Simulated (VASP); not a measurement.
# SrGaSnH (P3m1) in VASP: single point with LDA

Aim: the single point of SrGaSnH with LDA.

All numbers are computed with VASP 6.6.1; they aren't measurements. Logs are shortened: lines on timing, memory, paths and dates and some standing lists are left out, and cuts for length are marked.

**1. The cell of the first run**

It takes space group P3m1 (No. 156, trigonal). Conventional cell: a = 4.498 Å, b = 4.498 Å, c = 5.208 Å, α = 90.00°, β = 90.00°, γ = 120.00°. Sr (site symmetry 3m) has 3 H at 2.62 Å and 3 Ga at 3.33 Å and 3 Sn at 3.51 Å within 3.6 Å. Within 2.3 Å of Ga (site symmetry 3m) lie 1 H at 1.75 Å. Within 3.9 Å of Sn (site symmetry 3m) lie 3 Ga at 2.71 Å and 6 Sr at 3.51 to 3.86 Å and 6 H at 3.62 to 3.74 Å. H (site symmetry 3m) has 1 Ga at 1.75 Å within 2.3 Å.

**2. Single point, LDA (22.81 Å³/atom)**

Input file INCAR:

```
ALGO = Normal
EDIFF = 1E-6
ENCUT = 500
GGA = CA
GGA_COMPAT = F
ISIF = 2
ISMEAR = -1
LASPH = T
LCHARG = T
LELF = T
LREAL = F
LVHAR = T
LWAVE = F
NBANDS = 27
NELM = 120
PREC = Accurate
SIGMA = 0.03
```

Input file KPOINTS:

```
k-points
0
Gamma
  7 7 5
```

Input file POSCAR:

```
SrGaSnH
1.0
    4.4977955144      0.0000000000      0.0000000000
   -2.2488977571      3.8952051764      0.0000000000
    0.0000000000      0.0000000000      5.2084466383
Sr Ga Sn H
1 1 1 1
Direct
    0.0000000000      0.0000000000      0.0000000000
    0.6666666667      0.3333333333      0.6006000000
    0.3333333333      0.6666666667      0.4521000000
    0.6666666667      0.3333333333      0.9366000000
```

Potentials or basis: VASP PAW LDA potentials, release 64 (Sr_sv, Ga_d, Sn_d, H).

Command:

```
> cat potpaw_LDA.64/Sr_sv/POTCAR potpaw_LDA.64/Ga_d/POTCAR potpaw_LDA.64/Sn_d/POTCAR potpaw_LDA.64/H/POTCAR > POTCAR
> mpirun -np 1 vasp_std > vasp.out
```

OUTCAR:

```text
EDIFF = 1E-6
   ENCUT = 500
   GGA = CA
   ISIF = 2
   ISMEAR = -1
   LASPH = T
   LREAL = F
   NELM = 120
   PREC = Accurate

 ion  position               nearest neighbor table
   1  0.000  0.000  0.000-   4 2.62   4 2.62   4 2.62   2 3.33   2 3.33   2 3.33   3 3.51   3 3.51
                             3 3.51   3 3.86   3 3.86   3 3.86
   2  0.667  0.333  0.601-   4 1.75   3 2.71   3 2.71   3 2.71   1 3.33   1 3.33   1 3.33
   3  0.333  0.667  0.452-   2 2.71   2 2.71   2 2.71   1 3.51   1 3.51   1 3.51   1 3.86   1 3.86
                             1 3.86
   4  0.667  0.333  0.937-   2 1.75   1 2.62   1 2.62   1 2.62

  LATTYP: Found a hexagonal cell.
 ALAT       =     4.4977955144
 C/A-ratio  =     1.1579998739

  Lattice vectors:

 A1 = (   4.4977955144,   0.0000000000,   0.0000000000)
 A2 = (  -2.2488977571,   3.8952051764,   0.0000000000)
 A3 = (   0.0000000000,   0.0000000000,   5.2084466383)

Analysis of symmetry for initial positions (statically):
=====================================================================
 Subroutine PRICEL returns:
 Original cell was already a primitive cell.

 Routine SETGRP: Setting up the symmetry group for a
 hexagonal supercell.

 Subroutine GETGRP returns: Found  6 space group operations
 (whereof  6 operations were pure point group operations)
 out of a pool of 24 trial point group operations.

The static configuration has the point symmetry C_3v.

Analysis of symmetry for dynamics (positions and initial velocities):
=====================================================================
 Subroutine PRICEL returns:
 Original cell was already a primitive cell.

 Routine SETGRP: Setting up the symmetry group for a
 hexagonal supercell.

 Subroutine GETGRP returns: Found  6 space group operations
 (whereof  6 operations were pure point group operations)
 out of a pool of 24 trial point group operations.

The dynamic configuration has the point symmetry C_3v.

 Subroutine INISYM returns: Found  6 space group operations
 (whereof  6 operations are pure point group operations),
 and found     1 'primitive' translations

----------------------------------------------------------------------------------------

                                     Primitive cell

  volume of cell :      91.2511

  direct lattice vectors                    reciprocal lattice vectors
     4.497795514  0.000000000  0.000000000     0.222331139  0.128362943  0.000000000
    -2.248897757  3.895205176  0.000000000     0.000000000  0.256725886  0.000000000
     0.000000000  0.000000000  5.208446638     0.000000000  0.000000000  0.191995823

  length of vectors
     4.497795514  4.497795514  5.208446638     0.256725886  0.256725886  0.191995823

  position of ions in fractional coordinates (direct lattice)
     0.000000000  0.000000000  0.000000000
     0.666666667  0.333333333  0.600600000
     0.333333333  0.666666667  0.452100000
     0.666666667  0.333333333  0.936600000

  ion indices of the primitive-cell ions
   primitive index   ion index
                 1           1
                 2           2
                 3           3
                 4           4

----------------------------------------------------------------------------------------

 KPOINTS: k-points

Automatic generation of k-mesh.
 Grid dimensions read from file:
 generate k-points for:    7    7    5

 Generating k-lattice:

  Cartesian coordinates                     Fractional coordinates (reciprocal lattice)
     0.031761591  0.018337563  0.000000000     0.142857143 -0.000000000  0.000000000
     0.000000000  0.036675127  0.000000000     0.000000000  0.142857143  0.000000000
     0.000000000  0.000000000  0.038399165     0.000000000  0.000000000  0.200000000

  Length of vectors
     0.036675127  0.036675127  0.038399165

  Shift w.r.t. Gamma in fractional coordinates (k-lattice)
     0.000000000  0.000000000  0.000000000

 Subroutine IBZKPT returns following result:
 ===========================================

 Found     32 irreducible k-points:

 Following reciprocal coordinates:
            Coordinates               Weight
  0.000000  0.000000  0.000000      1.000000
  0.142857 -0.000000  0.000000      6.000000
  0.285714 -0.000000  0.000000      6.000000
  0.428571 -0.000000  0.000000      6.000000
  0.142857  0.142857  0.000000      6.000000
  0.285714  0.142857  0.000000     12.000000
[... 16 lines left out ...]
  0.000000  0.142857  0.400000      6.000000
  0.285714 -0.000000  0.400000      6.000000
 [... further k-points ...]
   k-points           NKPTS =     32   k-points in BZ     NKDIM =     32   number of bands    NBANDS=     27
   number of dos      NEDOS =    301   number of ions     NIONS =      4
   total plane-waves  NPLWV =  51840
   dimension x,y,z NGX =    36 NGY =   36 NGZ =   40
   dimension x,y,z NGXF=    72 NGYF=   72 NGZF=   80
   ions per type =               1   1   1   1
   NGX,Y,Z   is equivalent  to a cutoff of  13.31, 13.31, 12.77 a.u.
   NGXF,Y,Z  is equivalent  to a cutoff of  26.61, 26.61, 25.53 a.u.
 SYSTEM =  unknown system
   PREC   = accura    normal or accurate (medium, high low for compatibility)
   ISTART =      0    job   : 0-new  1-cont  2-samecut
   ICHARG =      2    charge: 1-file 2-atom 10-const
   ISPIN  =      1    spin polarized calculation?
   LNONCOLLINEAR =      F non collinear calculations
   LSORBIT =      F    spin-orbit coupling
   LASPH  =      T    aspherical Exc in radial PAW
   ENCUT  =  500.0 eV  36.75 Ry    6.06 a.u.   8.20  8.20  9.50*2*pi/ulx,y,z
   NELM   =    120;   NELMIN=  2; NELMDL= -5     # of ELM steps
   EDIFF  = 0.1E-05   stopping-criterion for ELM
   LREAL  =      F    real-space projection
   EDIFFG = 0.1E-04   stopping-criterion for IOM
   NSW    =      0    number of steps for IOM
   IBRION =     -1    ionic relax: 0-MD 1-quasi-New 2-CG
   NFREE  =      0    steps in history (QN), initial steepest desc. (CG)
   ISIF   =      2    stress and relaxation
   ISYM   =      2    0-nonsym 1-usesym 2-fastsym
   POTIM  = 0.5000    time-step for ionic-motion
   TEBEG  =    0.0;   TEEND  =   0.0 temperature during run
   PSTRESS=    0.0 pullay stress
   NELECT =      38.0000    total number of electrons
   NUPDOWN=      -1.0000    fix difference up-down
   EMIN   =  10.00;   EMAX   =-10.00  energy-range for DOS
   EFERMI =   0.00;   METHOD = LEGACY
   ISMEAR =    -1;   SIGMA  =   0.03  broadening in eV -4-tet -1-fermi 0-gaus
   EFERMI_NEDOS =   21; number of points for ismear=-14 and -15
   IALGO  =     38    algorithm
   IMIX   =      4    mixing-type and parameters
     AMIX     =   0.40;   BMIX     =  1.00
     AMIX_MAG =   1.60;   BMIX_MAG =  1.00
  volume/ion in A,a.u.               =      22.81       153.95
  Fermi-wavevector in a.u.,A,eV,Ry     =   1.222522  2.310231 20.334717  1.494560
  Thomas-Fermi vector in A             =   2.357666
   LORBIT       =      0    0 simple, 1 ext, 2 COOP (PROOUT), +10 PAW based schemes
   GGA     = CA    functional components
   LHFCALC =     F    Hartree Fock is set to
   AEXX    =    0.0000 exact exchange contribution
   IVDW    =     0    specifies the selected vdW correction
   LEPSILON=     F    determine dielectric tensor
   LRPA    =     F    only Hartree local field effects (RPA)
 non-spin polarized calculation
  energy-cutoff  :      500.00
  volume of cell :       91.25
 maximum number of plane-waves:      2335
 NGX is ok and might be reduce to    36
   NGX = 17   NGY = 17   NGZ = 19

 number of electron      37.9999997 magnetization

 Free energy of the ion-electron system (eV)
  ---------------------------------------------------
  ext. energy  EPLUGINS =         0.00000000
  ---------------------------------------------------
  free energy    TOTEN  =       -15.48622843 eV

  energy without entropy =      -15.48621667  energy(sigma->0) =      -15.48622255

 E-fermi :   4.4202     XC(G=0):  -9.6770

 val. band max:        4.2023829276   @ k =   0.0000   0.0000   0.4000
 cond. band min:       4.6510607253   @ k =   0.4286  -0.0000   0.2000
 fundamental gap:      0.4486777977
 Fermi energy:         4.4201698541

 k-point     1 :       0.0000    0.0000    0.0000
  band No.  band energies     occupation
      1     -31.4748      2.00000
      2     -16.6937      2.00000
      3     -16.6937      2.00000
      4     -16.6260      2.00000
      5     -16.6260      2.00000
      6     -16.6158      2.00000
[... 19 lines left out ...]
     26       8.2929      0.00000
     27       8.2933      0.00000

 k-point     2 :       0.1429   -0.0000    0.0000
  band No.  band energies     occupation
      1     -31.4738      2.00000
      2     -16.6944      2.00000
      3     -16.6921      2.00000
      4     -16.6270      2.00000
      5     -16.6259      2.00000
      6     -16.6148      2.00000
[... 19 lines left out ...]
     26       8.8813      0.00000
     27       9.0557      0.00000

 k-point     3 :       0.2857   -0.0000    0.0000
  band No.  band energies     occupation
      1     -31.4714      2.00000
      2     -16.6958      2.00000
      3     -16.6884      2.00000
      4     -16.6293      2.00000
      5     -16.6256      2.00000
      6     -16.6125      2.00000
[... 19 lines left out ...]
     26       9.7908      0.00000
     27      10.1866      0.00000

 k-point     4 :       0.4286   -0.0000    0.0000
  band No.  band energies     occupation
      1     -31.4695      2.00000
      2     -16.6969      2.00000
      3     -16.6854      2.00000
      4     -16.6311      2.00000
      5     -16.6253      2.00000
      6     -16.6106      2.00000
[... 19 lines left out ...]
     26      10.4137      0.00000
     27      11.3927      0.00000
[... 516 lines left out ...]
      4     -16.6274      2.00000
      5     -16.6269      2.00000
      6     -16.6135      2.00000
[... 19 lines left out ...]
     26       9.2027      0.00000
     27      10.8958      0.00000

 k-point    23 :       0.0000    0.1429    0.4000
  band No.  band energies     occupation
      1     -31.4734      2.00000
      2     -16.6941      2.00000
      3     -16.6919      2.00000
      4     -16.6275      2.00000
      5     -16.6268      2.00000
      6     -16.6135      2.00000
[... 19 lines left out ...]
     26       9.3072      0.00000
     27      10.4874      0.00000

 k-point    24 :       0.2857   -0.0000    0.4000
  band No.  band energies     occupation
      1     -31.4711      2.00000
      2     -16.6959      2.00000
      3     -16.6882      2.00000
      4     -16.6287      2.00000
      5     -16.6268      2.00000
      6     -16.6110      2.00000
[... 19 lines left out ...]
     26       9.7956      0.00000
     27      10.4308      0.00000

 [... further k-points ...]

------------------------ aborting loop because EDIFF is reached ----------------------------------------

  FORCE on cell =-STRESS in cart. coord.  units (eV):
  Direction    XX          YY          ZZ          XY          YZ          ZX
  --------------------------------------------------------------------------------------
  -------------------------------------------------------------------------------------
  Total       -2.5276099     -2.5276099     -2.2049660     -0.0000000     -0.0000000      0.0000000
  in kB      -44.3794951    -44.3794951    -38.7145507     -0.0000000     -0.0000000      0.0000000
  external PRESSURE =     -42.4911803 kB  Pullay stress =       0.0000000 kB

 VOLUME and BASIS-vectors are now :
 -----------------------------------------------------------------------------
  energy-cutoff  :      500.00
  volume of cell :       91.25
      direct lattice vectors                 reciprocal lattice vectors
     4.497795514  0.000000000  0.000000000     0.222331139  0.128362943  0.000000000
    -2.248897757  3.895205176  0.000000000     0.000000000  0.256725886  0.000000000
     0.000000000  0.000000000  5.208446638     0.000000000  0.000000000  0.191995823

 POSITION                                       TOTAL-FORCE (eV/Angst)
 -----------------------------------------------------------------------------------
      0.00000      0.00000      0.00000        -0.000000      0.000000     -0.048365
      2.24890      1.29840      3.12819         0.000000     -0.000000      0.021998
     -0.00000      2.59680      2.35474        -0.000000      0.000000      0.109179
      2.24890      1.29840      4.87823        -0.000000      0.000000     -0.082811
 -----------------------------------------------------------------------------------
    total drift:                               -0.000000     -0.000000      0.000738

  FREE ENERGIE OF THE ION-ELECTRON SYSTEM (eV)
  ---------------------------------------------------
  free  energy   TOTEN  =       -15.4862284285 eV

  energy  without entropy=      -15.4862166732  energy(sigma->0) =      -15.48622255
```

Wall time 1.9 min (1 thread of Intel Xeon 8481C, shared host); peak memory 0.24 GiB.

Results:

- Free energy: -15.4862 eV
- Pressure: -4.2 GPa
- Largest force: 0.109 eV/Å
- Band gap on the k mesh: 0.45 eV (least direct gap 0.55 eV)

Forces in eV/Å, atoms in the order of the input:
```
Sr   0.000  0.000 -0.048
Ga   0.000  0.000  0.022
Sn   0.000  0.000  0.109
H    0.000  0.000 -0.083
```

Levels at points of the mesh, in eV from the valence-band top:
```tsv
k point	band 16	band 17	band 18	band 19	band 20	band 21	band 22	band 23
(0.00, 0.00, 0.00)	-4.75	-1.89	-0.51	-0.51	0.69	2.99	2.99	3.27
```

Caveat: the cell stands under tension; spin-orbit coupling is left out, which moves the levels of the heavy elements.
